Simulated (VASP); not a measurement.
# PtS2 (P-3m1) in VASP: further runs, part 2 of 2

VASP 6.6.1. Earlier steps stand in the parts before.

### 4 Relaxation of the atoms, PBE

This run uses another cell than the first one, of 25.06 Å³/atom.

Contents of INCAR:

```
SYSTEM = PtS2
PREC = Accurate ; ENCUT = 520
EDIFF = 1E-6 ; ISMEAR = 0
SIGMA = 0.05 ; LREAL = .FALSE.
LASPH = .TRUE. ; NELM = 100
ALGO = Normal ; ISIF = 2
LWAVE = .FALSE. ; LCHARG = .FALSE.
GGA = PE ; IBRION = 2
NSW = 50 ; EDIFFG = -0.01
```

Contents of KPOINTS:

```
regular mesh
0
G
  9 9 4
  0 0 0
```

Contents of POSCAR:

```
PtS2
1.0
    3.7018000000      0.0000000000      0.0000000000
   -1.8509000000      3.2058528397      0.0000000000
    0.0000000000      0.0000000000      6.3342000000
Pt S
1 2
Direct
    0.0000000000      0.0000000000      0.0000000000
    0.3333333333      0.6666666667      0.1889525212
    0.6666666667      0.3333333333      0.8110474788
```

Potentials or basis: VASP PAW PBE potentials, release 64 (Pt, S).

Run with:

```bash
$ cat potpaw_PBE.64/Pt/POTCAR potpaw_PBE.64/S/POTCAR > POTCAR
$ mpirun -np 1 vasp_std > vasp.out
```

OUTCAR:

```text
SYSTEM = PtS2
   PREC = Accurate
   ENCUT = 520
   EDIFF = 1E-6
   ISMEAR = 0
   LREAL = .FALSE.
   LASPH = .TRUE.
   NELM = 100
   ISIF = 2
   GGA = PE
   IBRION = 2
   NSW = 50
   EDIFFG = -0.01

 ion  position               nearest neighbor table
   1  0.000  0.000  0.000-   2 2.45   3 2.45   2 2.45   3 2.45   3 2.45   2 2.45
   2  0.333  0.667  0.189-   1 2.45   1 2.45   1 2.45
   3  0.667  0.333  0.811-   1 2.45   1 2.45   1 2.45

  LATTYP: Found a hexagonal cell.
 ALAT       =     3.7018000000
 C/A-ratio  =     1.7111135123

  Lattice vectors:

 A1 = (   3.7018000000,   0.0000000000,   0.0000000000)
 A2 = (  -1.8509000000,   3.2058528397,   0.0000000000)
 A3 = (   0.0000000000,   0.0000000000,   6.3342000000)

Analysis of symmetry for initial positions (statically):
[... 275 lines left out ...]
      7      -0.1640      2.00000
      8       1.8388      2.00000
      9       2.1136      2.00000
     10       2.1136      2.00000
     11       2.3892      2.00000
     12       5.5634      0.00000
     13       5.5634      0.00000
     14       7.7030      0.00000
[... 401 lines left out ...]
      2      -9.2206      2.00000
      3      -2.5801      2.00000
      4      -2.4586      2.00000
      5      -1.8988      2.00000
      6      -1.0698      2.00000
      7      -0.7362      2.00000
      8       0.4970      2.00000
      9       1.7011      2.00000
     10       1.8885      2.00000
     11       2.6803      2.00000
     12       4.2120      0.00000
     13       4.8926      0.00000
     14       8.8267      0.00000
     15      10.2473      0.00000

 [... further k-points ...]

------------------------ aborting loop because EDIFF is reached ----------------------------------------

  FORCE on cell =-STRESS in cart. coord.  units (eV):
  Direction    XX          YY          ZZ          XY          YZ          ZX
  --------------------------------------------------------------------------------------
  -------------------------------------------------------------------------------------
  Total       -2.6938955     -2.6938955     -0.0741473      0.0000000      0.0000000     -0.0000000
  in kB      -57.4173346    -57.4173346     -1.5803653      0.0000000      0.0000000     -0.0000000
  external PRESSURE =     -38.8050115 kB  Pullay stress =       0.0000000 kB
[... 18 lines left out ...]
  FREE ENERGIE OF THE ION-ELECTRON SYSTEM (eV)
  ---------------------------------------------------
  free  energy   TOTEN  =       -15.3709964521 eV

  energy  without entropy=      -15.3709964521  energy(sigma->0) =      -15.37099645

 reached required accuracy - stopping structural energy minimisation
```

Run time: 2 min. Hardware: 1 thread of Intel Xeon 8481C, shared host; peak memory 0.21 GiB.

Results:

| Quantity | Value |
| --- | --- |
| Free energy | -15.3710 eV |
| Energy gained by relaxing | 5.8 meV/atom |
| Ionic steps | 3 |
| Pressure after relaxing | -3.9 GPa |
| Largest force after relaxing | 0.009 eV/Å |
| Band gap on the k mesh | 1.31 eV (least direct gap 1.37 eV) |

Forces in eV/Å, atoms in the order of the input:
```
Pt   0.000  0.000  0.000
S    0.000  0.000 -0.009
S    0.000  0.000  0.009
```

Step by step:
```csv
step,energy change (eV),largest force (eV/Å),pressure (GPa)
1,0.0000,0.4303,-5.72
2,-0.0133,0.2080,-4.76
3,-0.0173,0.0085,-3.88
```

Final structure:
```xyz
3
Lattice="3.7018 0.0000 0.0000 -1.8509 3.2059 0.0000 0.0000 0.0000 6.3342" Properties=species:S:1:pos:R:3 pbc="T T T"
Pt    0.0000    0.0000    0.0000
S     0.0000    2.1372    1.1578
S     1.8509    1.0686    5.1764
```

Caveat: spin-orbit coupling is left out, which moves the levels of the heavy elements; this functional lacks dispersion, which binds layers or chains, so the pressure and a relaxed spacing across them are unreliable. PBE gaps usually lie below the measured ones, often by a third to a half.

### 5 Relaxation of the atoms, PBE

This run uses another cell than the first one, of 25.19 Å³/atom.

Contents of INCAR:

```
PREC = Accurate
ENCUT = 520
EDIFF = 1E-7
ISMEAR = 0
SIGMA = 0.05
LREAL = F
LASPH = T
NELM = 80
ALGO = Normal
ISIF = 2
LWAVE = F
LCHARG = F
GGA = PE
IBRION = 2
NSW = 50
EDIFFG = -0.01
```

Contents of KPOINTS:

```
Automatic mesh
0
Gamma
  9 9 4
```

Contents of POSCAR:

```
PtS2
1.0
    3.5765911006      0.0000000000      0.0000000000
   -1.7882955503      3.0974187520      0.0000000000
    0.0000000000      0.0000000000      6.8215000000
Pt S
1 2
Direct
    0.0000000000      0.0000000000      0.0000000000
    0.3333333333      0.6666666667      0.1889525212
    0.6666666667      0.3333333333      0.8110474788
```

Potentials or basis: VASP PAW PBE potentials, release 64 (Pt, S).

Run with:

```bash
$ cat potpaw_PBE.64/Pt/POTCAR potpaw_PBE.64/S/POTCAR > POTCAR
$ mpirun -np 1 vasp_std > vasp.out
```

OUTCAR:

```text
PREC = Accurate
   ENCUT = 520
   EDIFF = 1E-7
   ISMEAR = 0
   LREAL = F
   LASPH = T
   NELM = 80
   ISIF = 2
   GGA = PE
   IBRION = 2
   NSW = 50
   EDIFFG = -0.01

 ion  position               nearest neighbor table
   1  0.000  0.000  0.000-   2 2.43   3 2.43   2 2.43   3 2.43   3 2.43   2 2.43
   2  0.333  0.667  0.189-   1 2.43   1 2.43   1 2.43
   3  0.667  0.333  0.811-   1 2.43   1 2.43   1 2.43

  LATTYP: Found a hexagonal cell.
 ALAT       =     3.5765911006
 C/A-ratio  =     1.9072630357

  Lattice vectors:

 A1 = (   3.5765911006,   0.0000000000,   0.0000000000)
 A2 = (  -1.7882955503,   3.0974187520,   0.0000000000)
 A3 = (   0.0000000000,   0.0000000000,   6.8215000000)

Analysis of symmetry for initial positions (statically):
=====================================================================
 Subroutine PRICEL returns:
 Original cell was already a primitive cell.

 Routine SETGRP: Setting up the symmetry group for a
 hexagonal supercell.

 Subroutine GETGRP returns: Found 12 space group operations
 (whereof 12 operations were pure point group operations)
 out of a pool of 24 trial point group operations.

The static configuration has the point symmetry D_3d.

Analysis of symmetry for dynamics (positions and initial velocities):
=====================================================================
 Subroutine PRICEL returns:
 Original cell was already a primitive cell.

[... 237 lines left out ...]
  ext. energy  EPLUGINS =         0.00000000
  ---------------------------------------------------
  free energy    TOTEN  =       -15.46492540 eV

  energy without entropy =      -15.46492540  energy(sigma->0) =      -15.46492540

 E-fermi :   2.7835     XC(G=0):  -8.5647

 val. band max:        2.5575235729   @ k =   0.1111   0.0000   0.5000
 cond. band min:       4.2008984290   @ k =   0.0000   0.2222   0.2500
 fundamental gap:      1.6433748561
 Fermi energy:         2.7834753599

 k-point     1 :       0.0000    0.0000    0.0000
  band No.  band energies     occupation
      1     -11.4572      2.00000
      2      -9.2214      2.00000
      3      -3.0073      2.00000
      4      -3.0073      2.00000
      5      -2.6930      2.00000
      6      -0.3231      2.00000
      7      -0.3231      2.00000
      8       1.6452      2.00000
      9       2.1152      2.00000
     10       2.2325      2.00000
     11       2.2325      2.00000
     12       5.7006      0.00000
     13       5.7006      0.00000
     14       7.8303      0.00000
[... 401 lines left out ...]
      2      -9.4364      2.00000
      3      -2.7874      2.00000
      4      -2.6135      2.00000
      5      -2.0418      2.00000
      6      -1.4228      2.00000
      7      -0.9093      2.00000
      8       0.4476      2.00000
      9       1.6871      2.00000
     10       1.9521      2.00000
     11       2.5084      2.00000
     12       4.3833      0.00000
     13       4.9463      0.00000
     14       9.1221      0.00000
     15      10.0554      0.00000

 [... further k-points ...]

------------------------ aborting loop because EDIFF is reached ----------------------------------------

  FORCE on cell =-STRESS in cart. coord.  units (eV):
  Direction    XX          YY          ZZ          XY          YZ          ZX
  --------------------------------------------------------------------------------------
  -------------------------------------------------------------------------------------
  Total       -0.1363960     -0.1363960     -0.0641137      0.0000000      0.0000000     -0.0000000
  in kB       -2.8917668     -2.8917668     -1.3592897      0.0000000      0.0000000     -0.0000000
  external PRESSURE =      -2.3809411 kB  Pullay stress =       0.0000000 kB
[... 18 lines left out ...]
  FREE ENERGIE OF THE ION-ELECTRON SYSTEM (eV)
  ---------------------------------------------------
  free  energy   TOTEN  =       -15.4649254043 eV

  energy  without entropy=      -15.4649254043  energy(sigma->0) =      -15.46492540

 reached required accuracy - stopping structural energy minimisation
```

CONTCAR:

```text
PtS2
   1.00000000000000
     3.5765911006000000    0.0000000000000000    0.0000000000000000
    -1.7882955503000000    3.0974187519999998    0.0000000000000000
     0.0000000000000000    0.0000000000000000    6.8215000000000003
  Pt              S
     1     2
Direct
     0.0000000000000000    0.0000000000000000    0.0000000000000000
     0.3333333332999970    0.6666666667000030    0.1796142526327813
     0.6666666667000030    0.3333333332999970    0.8203857473672187

  0.00000000E+00  0.00000000E+00  0.00000000E+00
  0.00000000E+00  0.00000000E+00  0.00000000E+00
  0.00000000E+00  0.00000000E+00  0.00000000E+00
```

It took 2.8 min on 1 thread of Intel Xeon 8481C, shared host; peak memory 0.22 GiB.

Results:

| Quantity | Value |
| --- | --- |
| Free energy | -15.4649 eV |
| Energy gained by relaxing | 16.4 meV/atom |
| Ionic steps | 3 |
| Pressure after relaxing | -0.2 GPa |
| Largest force after relaxing | 0.006 eV/Å |
| Band gap on the k mesh | 1.64 eV (least direct gap 1.66 eV) |

Forces on the atoms (eV/Å):
```
Pt   0.000  0.000  0.000
S    0.000  0.000 -0.006
S    0.000  0.000  0.006
```

The path:
| step | energy change (eV) | largest force (eV/Å) | pressure (GPa) |
| --- | --- | --- | --- |
| 1 | 0.0000 | 0.7533 | -3.60 |
| 2 | -0.0398 | 0.3364 | -1.73 |
| 3 | -0.0493 | 0.0055 | -0.24 |

Final structure:
```
Pt S
1.0
     3.57659    0.00000    0.00000
    -1.78830    3.09742    0.00000
     0.00000    0.00000    6.82150
Pt S
1 2
Direct
  0.00000 0.00000 0.00000
  0.33333 0.66667 0.17961
  0.66667 0.33333 0.82039
```

Levels at points of the mesh, in eV from the valence-band top:
```
           k point  band 9  band 10  band 11  band 12  band 13  band 14
(0.00, 0.00, 0.00)   -0.44    -0.33    -0.33     3.14     3.14     5.27
(0.00, 0.00, 0.50)   -0.73    -0.33    -0.33     3.16     3.16     5.91
```

Caveat: spin-orbit coupling is left out, which moves the levels of the heavy elements; this functional lacks dispersion, which binds layers or chains, so the pressure and a relaxed spacing across them are unreliable. A k mesh can miss the band edges.

### 6 Overview

```csv
cell,gap on the mesh (eV),pressure (GPa),largest force (eV/Å)
"atoms relaxed from a = 3.702, b = 3.702, c = 6.172 Å, angles 90.0, 90.0, 120.0°, 3 atoms",1.26,-3.9,-
"atoms relaxed from a = 3.577, b = 3.577, c = 6.659 Å, angles 90.0, 90.0, 120.0°, 3 atoms",1.62,-0.2,-
"atoms relaxed from a = 3.702, b = 3.702, c = 6.334 Å, angles 90.0, 90.0, 120.0°, 3 atoms",1.31,-3.9,0.01
"atoms relaxed from a = 3.577, b = 3.577, c = 6.822 Å, angles 90.0, 90.0, 120.0°, 3 atoms",1.64,-0.2,0.01
```

Alike in all rows: task relaxation of the atoms; level PBE; potentials or basis VASP PAW PBE potentials, release 64 (Pt, S); no spin polarisation; k mesh 9 × 9 × 4; cutoff (eV) 520; smearing gaussian 0.05 eV.

Caveats: spin-orbit coupling is left out, which moves the levels of the heavy elements; this functional lacks dispersion, which binds layers or chains, so the pressure and a relaxed spacing across them are unreliable.

Absolute energies hang on the potentials; compare differences alone.
